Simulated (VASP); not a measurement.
A run of VASP 6.6.1:

The input INCAR:

```
PREC     = Accurate       # precision mode
ENCUT    = 600            # plane-wave cutoff, eV
EDIFF    = 1E-7           # SCF threshold, eV
ISMEAR   = 0              # smearing method
SIGMA    = 0.2            # smearing width, eV
LREAL    = False          # projectors in reciprocal space
LASPH    = True           # aspherical terms in the spheres
NELM     = 120            # most SCF steps
ALGO     = Normal         # electronic algorithm
ISIF     = 3              # what is computed and relaxed
LWAVE    = False          # write WAVECAR
LCHARG   = False          # write CHGCAR
GGA      = PE             # functional
IBRION   = 2              # ionic algorithm
NSW      = 36             # ionic steps
EDIFFG   = -0.08          # ionic threshold
GGA_COMPAT= False        
NELMIN   = 4
```

The input KPOINTS:

```
regular mesh
0
Gamma
  4 4 4
```

Contents of POSCAR:

```
Si6C
1.0
    4.6671494100      0.0000000000      0.0000000000
    0.0000000000      4.6671494100      0.0000000000
    0.0000000000      0.0000000000      4.6671494100
Si C
6 1
Direct
    0.0000000000      0.5000000000      0.5000000000
    0.5000000000      0.0000000000      0.5000000000
    0.5000000000      0.5000000000      0.0000000000
    0.5000000000      0.0000000000      0.0000000000
    0.0000000000      0.5000000000      0.0000000000
    0.0000000000      0.0000000000      0.5000000000
    0.5000000000      0.5000000000      0.5000000000
```

Potentials or basis: VASP PAW PBE potentials, release 64 (Si, C).

Run with:

```sh
$ cat potpaw_PBE.64/Si/POTCAR potpaw_PBE.64/C/POTCAR > POTCAR
$ mpirun -np 1 vasp_std > vasp.out
```

Hardware: 1 thread of Intel(R) Xeon(R) Processor (Emerald Rapids), on a shared host.

Task: Estimate the wall time of this run.

Result: Wall time 64 s on 1 thread of Intel(R) Xeon(R) Processor (Emerald Rapids), on a shared host, peak memory 0.24 GiB. Counts: scf iterations 34, k points 10, ion steps 3.
